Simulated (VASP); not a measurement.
# Al2InSb3 in VASP: a series of runs

The runs below take Al2InSb3 through single point, relaxation of shape and atoms at fixed volume, with PBE.

Everything below comes from runs of VASP 6.6.1. Logs are shortened: lines on timing, memory, paths and dates and some standing lists are left out, and cuts for length are marked.

### 1 The cell of the first run

It takes space group P3m1 (No. 156, trigonal). The conventional cell has a = 4.493 Å, b = 4.493 Å, c = 11.027 Å, α = 90.00°, β = 90.00°, γ = 120.00°. Al (site symmetry 3m) has 4 Sb at 2.68 to 2.73 Å within 3.5 Å. Al (site symmetry 3m) has 4 Sb at 2.70 to 2.73 Å within 3.6 Å. Within 3.7 Å of In (site symmetry 3m) lie 4 Sb at 2.81 to 2.86 Å. Within 3.6 Å of Sb (site symmetry 3m) lie 3 Al at 2.73 Å and 1 In at 2.86 Å. Within 3.5 Å of Sb (site symmetry 3m) lie 1 Al at 2.68 Å and 3 In at 2.81 Å. Sb (site symmetry 3m) has 4 Al at 2.70 to 2.73 Å within 3.6 Å.

### 2 Single point, PBE

Input file INCAR:

```
PREC = Accurate
ENCUT = 520
EDIFF = 1E-6
ISMEAR = 0
SIGMA = 0.1
LREAL = F
LASPH = T
NELM = 100
ALGO = Normal
ISIF = 2
LWAVE = F
LCHARG = F
GGA = PE
NBANDS = 26
```

Input file KPOINTS:

```
Automatic mesh
0
Gamma
  6 6 2
```

Input file POSCAR:

```
Al2InSb3
1.0
    4.4933264000      0.0000000000      0.0000000000
   -2.2466632000      3.8913348000      0.0000000000
    0.0000000000      0.0000000000     11.0271845000
Al In Sb
2 1 3
Direct
    0.3333333000      0.6666667000      0.4110930000
    0.6666667000      0.3333333000      0.0882310000
    0.0000000000      0.0000000000      0.7516650000
    0.0000000000      0.0000000000      0.0111340000
    0.3333333000      0.6666667000      0.6545420000
    0.6666667000      0.3333333000      0.3333350000
```

Potentials or basis: VASP PAW PBE potentials, release 64 (Al, In_d, Sb).

The run is started by

```console
$ cat potpaw_PBE.64/Al/POTCAR potpaw_PBE.64/In_d/POTCAR potpaw_PBE.64/Sb/POTCAR > POTCAR
$ mpirun -np 1 vasp_std > vasp.out
```

OUTCAR:

```text
PREC = Accurate
   ENCUT = 520
   EDIFF = 1E-6
   ISMEAR = 0
   LREAL = F
   LASPH = T
   NELM = 100
   ISIF = 2
   GGA = PE

 ion  position               nearest neighbor table
   1  0.333  0.667  0.411-   5 2.68   6 2.73   6 2.73   6 2.73
   2  0.667  0.333  0.088-   6 2.70   4 2.73   4 2.73   4 2.73
   3  0.000  0.000  0.752-   5 2.81   5 2.81   5 2.81   4 2.86
   4  0.000  0.000  0.011-   2 2.73   2 2.73   2 2.73   3 2.86
   5  0.333  0.667  0.655-   1 2.68   3 2.81   3 2.81   3 2.81
   6  0.667  0.333  0.333-   2 2.70   1 2.73   1 2.73   1 2.73

  LATTYP: Found a hexagonal cell.
 ALAT       =     4.4933264000
 C/A-ratio  =     2.4541249663

  Lattice vectors:

 A1 = (   4.4933264000,   0.0000000000,   0.0000000000)
 A2 = (  -2.2466632000,   3.8913348000,   0.0000000000)
 A3 = (   0.0000000000,   0.0000000000,  11.0271845000)

Analysis of symmetry for initial positions (statically):
=====================================================================
 Subroutine PRICEL returns:
 Original cell was already a primitive cell.

 Routine SETGRP: Setting up the symmetry group for a
 hexagonal supercell.

 Subroutine GETGRP returns: Found  6 space group operations
 (whereof  6 operations were pure point group operations)
 out of a pool of 24 trial point group operations.

The static configuration has the point symmetry C_3v.

Analysis of symmetry for dynamics (positions and initial velocities):
=====================================================================
 Subroutine PRICEL returns:
 Original cell was already a primitive cell.

 Routine SETGRP: Setting up the symmetry group for a
 hexagonal supercell.

 Subroutine GETGRP returns: Found  6 space group operations
 (whereof  6 operations were pure point group operations)
 out of a pool of 24 trial point group operations.

The dynamic configuration has the point symmetry C_3v.

 Subroutine INISYM returns: Found  6 space group operations
 (whereof  6 operations are pure point group operations),
 and found     1 'primitive' translations

----------------------------------------------------------------------------------------

                                     Primitive cell

  volume of cell :     192.8107

  direct lattice vectors                    reciprocal lattice vectors
     4.493326400  0.000000000  0.000000000     0.222552272  0.128490615  0.000000000
    -2.246663200  3.891334800  0.000000000     0.000000000  0.256981229  0.000000000
     0.000000000  0.000000000 11.027184500     0.000000000  0.000000000  0.090684979

  length of vectors
     4.493326400  4.493326391 11.027184500     0.256981229  0.256981229  0.090684979

  position of ions in fractional coordinates (direct lattice)
     0.333333300  0.666666700  0.411093000
     0.666666700  0.333333300  0.088231000
     0.000000000  0.000000000  0.751665000
     0.000000000  0.000000000  0.011134000
     0.333333300  0.666666700  0.654542000
     0.666666700  0.333333300  0.333335000

  ion indices of the primitive-cell ions
   primitive index   ion index
                 1           1
                 2           2
                 3           3
                 4           4
                 5           5
                 6           6

----------------------------------------------------------------------------------------

 KPOINTS: Automatic mesh

Automatic generation of k-mesh.
 Grid dimensions read from file:
 generate k-points for:    6    6    2

 Generating k-lattice:

  Cartesian coordinates                     Fractional coordinates (reciprocal lattice)
     0.037092045  0.021415102  0.000000000     0.166666667  0.000000000  0.000000000
     0.000000000  0.042830205  0.000000000     0.000000000  0.166666667  0.000000000
     0.000000000  0.000000000  0.045342490     0.000000000  0.000000000  0.500000000

  Length of vectors
     0.042830205  0.042830205  0.045342490

  Shift w.r.t. Gamma in fractional coordinates (k-lattice)
     0.000000000  0.000000000  0.000000000

 Subroutine IBZKPT returns following result:
 ===========================================

 Found     14 irreducible k-points:

 Following reciprocal coordinates:
            Coordinates               Weight
  0.000000  0.000000  0.000000      1.000000
  0.166667  0.000000  0.000000      6.000000
  0.333333  0.000000  0.000000      6.000000
  0.500000  0.000000  0.000000      3.000000
  0.166667  0.166667  0.000000      6.000000
  0.333333  0.166667  0.000000     12.000000
  0.333333  0.333333  0.000000      2.000000
  0.000000  0.000000  0.500000      1.000000
  0.166667  0.000000  0.500000      6.000000
  0.333333  0.000000  0.500000      6.000000
  0.500000  0.000000  0.500000      3.000000
  0.166667  0.166667  0.500000      6.000000
  0.333333  0.166667  0.500000     12.000000
  0.333333  0.333333  0.500000      2.000000
   k-points           NKPTS =     14   k-points in BZ     NKDIM =     14   number of bands    NBANDS=     26
   number of dos      NEDOS =    301   number of ions     NIONS =      6
   total plane-waves  NPLWV = 108864
   dimension x,y,z NGX =    36 NGY =   36 NGZ =   84
   dimension x,y,z NGXF=    72 NGYF=   72 NGZF=  168
   ions per type =               2   1   3
   NGX,Y,Z   is equivalent  to a cutoff of  13.32, 13.32, 12.66 a.u.
   NGXF,Y,Z  is equivalent  to a cutoff of  26.64, 26.64, 25.33 a.u.
 SYSTEM =  unknown system
   PREC   = accura    normal or accurate (medium, high low for compatibility)
   ISTART =      0    job   : 0-new  1-cont  2-samecut
   ICHARG =      2    charge: 1-file 2-atom 10-const
   ISPIN  =      1    spin polarized calculation?
   LNONCOLLINEAR =      F non collinear calculations
   LSORBIT =      F    spin-orbit coupling
   LASPH  =      T    aspherical Exc in radial PAW
   ENCUT  =  520.0 eV  38.22 Ry    6.18 a.u.   8.35  8.35 20.50*2*pi/ulx,y,z
   NELM   =    100;   NELMIN=  2; NELMDL= -5     # of ELM steps
   EDIFF  = 0.1E-05   stopping-criterion for ELM
   LREAL  =      F    real-space projection
   EDIFFG = 0.1E-04   stopping-criterion for IOM
   NSW    =      0    number of steps for IOM
   IBRION =     -1    ionic relax: 0-MD 1-quasi-New 2-CG
   NFREE  =      0    steps in history (QN), initial steepest desc. (CG)
   ISIF   =      2    stress and relaxation
   ISYM   =      2    0-nonsym 1-usesym 2-fastsym
   POTIM  = 0.5000    time-step for ionic-motion
   TEBEG  =    0.0;   TEEND  =   0.0 temperature during run
   PSTRESS=    0.0 pullay stress
   NELECT =      34.0000    total number of electrons
   NUPDOWN=      -1.0000    fix difference up-down
   EMIN   =  10.00;   EMAX   =-10.00  energy-range for DOS
   EFERMI =   0.00;   METHOD = LEGACY
   ISMEAR =     0;   SIGMA  =   0.10  broadening in eV -4-tet -1-fermi 0-gaus
   EFERMI_NEDOS =   21; number of points for ismear=-14 and -15
   IALGO  =     38    algorithm
   IMIX   =      4    mixing-type and parameters
     AMIX     =   0.40;   BMIX     =  1.00
     AMIX_MAG =   1.60;   BMIX_MAG =  1.00
  volume/ion in A,a.u.               =      32.14       216.86
  Fermi-wavevector in a.u.,A,eV,Ry     =   0.918031  1.734827 11.466733  0.842781
  Thomas-Fermi vector in A             =   2.043067
   LORBIT       =      0    0 simple, 1 ext, 2 COOP (PROOUT), +10 PAW based schemes
   GGA     = PE    functional components
   LHFCALC =     F    Hartree Fock is set to
   AEXX    =    0.0000 exact exchange contribution
   IVDW    =     0    specifies the selected vdW correction
   LEPSILON=     F    determine dielectric tensor
   LRPA    =     F    only Hartree local field effects (RPA)
 non-spin polarized calculation
 Gauss-broadening in eV      SIGMA  =   0.10
  energy-cutoff  :      520.00
  volume of cell :      192.81
 maximum number of plane-waves:      5231
 NGX is ok and might be reduce to    36

 number of electron      34.0000000 magnetization

 Free energy of the ion-electron system (eV)
  ---------------------------------------------------
  ext. energy  EPLUGINS =         0.00000000
  ---------------------------------------------------
  free energy    TOTEN  =       -23.25860691 eV

  energy without entropy =      -23.25859144  energy(sigma->0) =      -23.25859918

 E-fermi :   4.8291     XC(G=0):  -8.4698

 val. band max:        4.5992197408   @ k =   0.0000   0.0000   0.0000
 cond. band min:       5.0446270679   @ k =   0.0000   0.0000   0.0000
 fundamental gap:      0.4454073271
 Fermi energy:         4.8290867580

 k-point     1 :       0.0000    0.0000    0.0000
  band No.  band energies     occupation
      1      -9.8593      2.00000
      2      -9.8407      2.00000
      3      -9.8407      2.00000
      4      -9.7680      2.00000
      5      -9.7680      2.00000
      6      -5.9963      2.00000
[... 18 lines left out ...]
     25       7.9782      0.00000
     26       8.5465      0.00000

 k-point     2 :       0.1667    0.0000    0.0000
  band No.  band energies     occupation
      1      -9.8686      2.00000
      2      -9.8377      2.00000
      3      -9.8347      2.00000
      4      -9.7709      2.00000
      5      -9.7670      2.00000
      6      -5.7863      2.00000
[... 18 lines left out ...]
     25       8.5226      0.00000
     26       8.5262      0.00000

 k-point     3 :       0.3333    0.0000    0.0000
  band No.  band energies     occupation
      1      -9.8903      2.00000
      2      -9.8289      2.00000
      3      -9.8245      2.00000
      4      -9.7761      2.00000
      5      -9.7632      2.00000
      6      -5.2264      2.00000
[... 282 lines left out ...]
 k-point    13 :       0.3333    0.1667    0.5000
  band No.  band energies     occupation
      1      -9.8968      2.00000
      2      -9.8269      2.00000
      3      -9.8218      2.00000
      4      -9.7758      2.00000
      5      -9.7637      2.00000
      6      -4.7357      2.00000
[... 18 lines left out ...]
     25       9.2410      0.00000
     26       9.4739      0.00000

 k-point    14 :       0.3333    0.3333    0.5000
  band No.  band energies     occupation
      1      -9.8975      2.00000
      2      -9.8242      2.00000
      3      -9.8241      2.00000
      4      -9.7706      2.00000
      5      -9.7695      2.00000
      6      -4.4289      2.00000
[... 18 lines left out ...]
     25       9.5497      0.00000
     26       9.8168      0.00000

------------------------ aborting loop because EDIFF is reached ----------------------------------------

  FORCE on cell =-STRESS in cart. coord.  units (eV):
  Direction    XX          YY          ZZ          XY          YZ          ZX
  --------------------------------------------------------------------------------------
  -------------------------------------------------------------------------------------
  Total        0.1517844      0.1517844     -0.0291267      0.0000000      0.0000000     -0.0000000
  in kB        1.2612654      1.2612654     -0.2420311      0.0000000      0.0000000     -0.0000000
  external PRESSURE =       0.7601666 kB  Pullay stress =       0.0000000 kB

 VOLUME and BASIS-vectors are now :
 -----------------------------------------------------------------------------
  energy-cutoff  :      520.00
  volume of cell :      192.81
      direct lattice vectors                 reciprocal lattice vectors
     4.493326400  0.000000000  0.000000000     0.222552272  0.128490615  0.000000000
    -2.246663200  3.891334800  0.000000000     0.000000000  0.256981229  0.000000000
     0.000000000  0.000000000 11.027184500     0.000000000  0.000000000  0.090684979

 POSITION                                       TOTAL-FORCE (eV/Angst)
 -----------------------------------------------------------------------------------
     -0.00000      2.59422      4.53320        -0.000000     -0.000000     -0.004936
      2.24666      1.29711      0.97294        -0.000000     -0.000000     -0.000991
      0.00000      0.00000      8.28875        -0.000000      0.000000     -0.004292
      0.00000      0.00000      0.12278        -0.000000      0.000000     -0.006810
     -0.00000      2.59422      7.21776         0.000000      0.000000      0.012967
      2.24666      1.29711      3.67575        -0.000000      0.000000      0.004062
 -----------------------------------------------------------------------------------
    total drift:                               -0.000013      0.000007     -0.000177

  FREE ENERGIE OF THE ION-ELECTRON SYSTEM (eV)
  ---------------------------------------------------
  free  energy   TOTEN  =       -23.2586069138 eV

  energy  without entropy=      -23.2585914363  energy(sigma->0) =      -23.25859918
```

It took 46 s on 1 thread of AMD EPYC 9R45 (Zen 5), shared host; peak memory 0.32 GiB.

What came out:

```
Free energy            : -23.2586 eV
Pressure               : 0.1 GPa
Largest force          : 0.013 eV/Å
Band gap on the k mesh : 0.45 eV
```

Forces in eV/Å, atoms in the order of the input:
```
Al   0.000  0.000 -0.005
Al   0.000  0.000 -0.001
In   0.000  0.000 -0.004
Sb   0.000  0.000 -0.007
Sb   0.000  0.000  0.013
Sb   0.000  0.000  0.004
```

Stress tensor (GPa, compression positive):
```
 0.13  0.00  0.00
 0.00  0.13  0.00
 0.00  0.00 -0.02
```

Caveat: semilocal functionals underestimate gaps, and a narrow one can read as zero; spin-orbit coupling is left out, which moves the levels of the heavy elements.

### 3 Single point, PBE (35.35 Å³/atom)

This run uses another cell than the first one, of 35.35 Å³/atom.

Edit INCAR of step 2 so:

```diff
@@ -4,3 +4,3 @@
 ISMEAR = 0
-SIGMA = 0.1
+SIGMA = 0.02
 LREAL = F
```

Input file KPOINTS:

```
regular mesh
0
Gamma
  12 12 4
```

Input file POSCAR:

```
Al2InSb3
1.0
    4.6395605712      0.0000000000      0.0000000000
   -2.3197802856      4.0179773170      0.0000000000
    0.0000000000      0.0000000000     11.3773092202
Al In Sb
2 1 3
Direct
    0.3333333333      0.6666666667      0.4118117277
    0.6666666667      0.3333333333      0.0888062210
    0.0000000000      0.0000000000      0.7502828827
    0.0000000000      0.0000000000      0.0107284608
    0.3333333333      0.6666666667      0.6549785205
    0.6666666667      0.3333333333      0.3333921874
```

Potentials or basis: VASP PAW PBE potentials, release 64 (Al, In_d, Sb).

The run is started by

```console
$ cat potpaw_PBE.64/Al/POTCAR potpaw_PBE.64/In_d/POTCAR potpaw_PBE.64/Sb/POTCAR > POTCAR
$ mpirun -np 1 vasp_std > vasp.out
```

Wall time 3.5 min (1 thread of AMD EPYC 9R45 (Zen 5), shared host); peak memory 0.55 GiB.

The run converged. Its results:

| Quantity | Value |
| --- | --- |
| Free energy | -23.0755 eV |
| Pressure | -3.3 GPa |
| Largest force | 0.012 eV/Å |
| Band gap on the k mesh | zero (filled and empty bands touch) |

Forces on the atoms (eV/Å):
```
Al   0.000  0.000 -0.002
Al   0.000  0.000 -0.002
In   0.000  0.000 -0.001
Sb   0.000  0.000 -0.008
Sb   0.000  0.000  0.012
Sb   0.000  0.000  0.001
```

Levels at points of the mesh, in eV from the Fermi level:
```tsv
k point	band 15	band 16	band 17	band 18	band 19	band 20
(0.00, 0.00, 0.00)	-0.16	-0.12	0.00	0.00	0.64	0.95
(0.50, 0.00, 0.00)	-1.88	-1.34	-1.08	1.29	1.31	1.66
(0.00, 0.00, 0.50)	-0.52	-0.12	-0.12	0.57	0.91	1.20
(0.50, 0.00, 0.50)	-1.64	-0.91	-0.85	0.58	1.37	1.73
```

Caveat: the cell stands under tension; semilocal functionals underestimate gaps, and a narrow one can read as zero; spin-orbit coupling is left out, which moves the levels of the heavy elements.

[end of part 1 of 2]

The gap in the log of VASP goes by the Fermi energy; the results here count the filled bands.